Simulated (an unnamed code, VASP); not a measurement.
**One calculation of Na, two programs**

POSCAR

```
Na
1.0
    3.7670009976      0.0000000000      0.0000000000
   -1.8835004988      3.2623185600      0.0000000000
    0.0000000000      0.0000000000      6.1540000000
Na
2
Direct
    0.3333333333      0.6666666667      0.1768768281
    0.6666666667      0.3333333333      0.7500000000
```

Contents of INCAR.step1:

```
  PREC = Accurate
  ENCUT = 520
  ISMEAR = 0
  SIGMA = 0.15
  LREAL = F
  LASPH = T
  NELM = 60
  NBANDS = 14
  GGA = PE
  ALGO = Normal
  EDIFF = 1E-4
  LWAVE = T
  LCHARG = F
```

File INCAR.step2:

```
  PREC = Accurate
  ENCUT = 520
  EDIFF = 1E-6
  ISMEAR = 0
  SIGMA = 0.15
  LREAL = F
  LASPH = T
  NELM = 60
  ALGO = Normal
  ISIF = 2
  LWAVE = F
  LCHARG = T
  METAGGA = R2SCAN
  LMIXTAU = T
  LELF = T
  LVHAR = T
  NBANDS = 14
  ISTART = 1
```

Contents of KPOINTS:

```
regular mesh
0
Gamma
  12 12 8
```

Input for the unnamed code:

```yaml
crystal:
  lattice:
    - [3.7670009976, 0.0, 0.0]
    - [-1.8835004988, 3.26231856, 0.0]
    - [0.0, 0.0, 6.154]
  atoms:
    - { symbol: Na, position: [0.3333333333, 0.6666666667, 0.1768768281] }
    - { symbol: Na, position: [0.6666666667, 0.3333333333, 0.75] }
basis:
  ecutwfc: 500
kpoints:
  mp_grid: { grid: [12, 12, 8] }
hamiltonian:
  xc: r2scan
scf:
  occupations: { method: gaussian, width: 0.15 }
output:
  forces: true
  stress: true
  eigenvalues: true
```

Alike in both runs: task single point; functional r2SCAN; k mesh 12 × 12 × 8; occupations gaussian, width 0.15 eV; no spin polarisation.

```csv
,VASP,unnamed code
version,VASP 6.6.1,unnamed code
potentials or method,"VASP PAW PBE potentials, release 64 (Na_pv)","scalar-relativistic, plane waves, PAW"
plane-wave cutoff (eV),520,500
valence electrons in the cell,14,18
```

The unnamed code gave:

| Quantity | Value |
| --- | --- |
| gap on the k mesh at the Fermi level (eV) | none |
| pressure (GPa) | 0.4 |
| traceless stress, the component that is largest in VASP (GPa) | 0.13 |
| rms of the force components (eV/Å) | 0.211 |

**Question.** Which values does VASP return?

**Answer.** gap on the k mesh at the Fermi level (eV): none; pressure (GPa): 0.4; traceless stress, the component that is largest in VASP (GPa): 0.12; rms of the force components (eV/Å): 0.219.

VASP's potentials were made for PBE, not for r2SCAN. Atom by atom the forces differ by 0.007 eV/Å (rms over components). A gap of «none» marks a metal or a gap that the smearing closes. VASP's potentials hold 14 valence electrons a cell and the unnamed code's 18, so a difference there can come from the potentials and not from the codes.

Cost of the runs:

- unnamed code: 15 s of wall time on 1 thread of an Arm Neoverse V2, started by `dft run input.yaml --threads 1 --pin off --max-ram 2560MiB --backend cpu --events-out ev --progress --plain --runs-dir out`.

Each time is that of a single run on a shared host, so it is rough. A run may also have computed things that aren't shown. The unnamed code was a development build.
